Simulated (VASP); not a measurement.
A run of VASP 6.6.1:

The input INCAR:

```
SYSTEM = FeNi3
ALGO     = Normal         ! electronic algorithm
EDIFF    = 1E-6           ! SCF threshold, eV
ENCUT    = 520            ! plane-wave cutoff, eV
GGA      = PE             ! functional
ISIF     = 2              ! what is computed and relaxed
ISMEAR   = 0              ! smearing method
ISPIN    = 2              ! spin polarisation
LASPH    = .True.         ! aspherical terms in the spheres
LCHARG   = .True.         ! write CHGCAR
LELF     = .True.         ! ELF
LMAXMIX  = 4              ! l up to which the mixer works
LORBIT   = 11             ! projections on sites
LREAL    = .False.        ! projectors in reciprocal space
LVHAR    = .True.       
LWAVE    = .False.        ! write WAVECAR
MAGMOM   = 3.18 0.75 0.75 0.75 ! initial moments
NBANDS   = 31             ! bands
NELM     = 150            ! most SCF steps
PREC     = Accurate       ! precision mode
SIGMA    = 0.1            ! smearing width, eV
```

The input KPOINTS:

```
k-points
0
Gamma
  12 12 12
  0 0 0
```

The input POSCAR:

```
FeNi3
1.0
    3.4810768850      0.0000000000      0.0000000000
    0.0000000000      3.4810768850      0.0000000000
    0.0000000000      0.0000000000      3.4810768850
Fe Ni
1 3
Direct
    0.0000000000      0.0000000000      0.0000000000
    0.0000000000      0.5000000000      0.5000000000
    0.5000000000      0.5000000000      0.0000000000
    0.5000000000      0.0000000000      0.5000000000
```

Potentials or basis: VASP PAW PBE potentials, release 64 (Fe, Ni).

Run with:

```sh
$ cat potpaw_PBE.64/Fe/POTCAR potpaw_PBE.64/Ni/POTCAR > POTCAR
$ mpirun -np 1 vasp_std > vasp.out
```

Hardware: 1 thread of AMD EPYC 7R43 64-Core Processor (Zen 3), with other jobs on the host.

**Question.** How long does it take, and how much memory?

**Answer.** It took 4 min on 1 thread of AMD EPYC 7R43 64-Core Processor (Zen 3), with other jobs on the host, peak memory 0.25 GiB. Counts: scf iterations 17, k points 84.
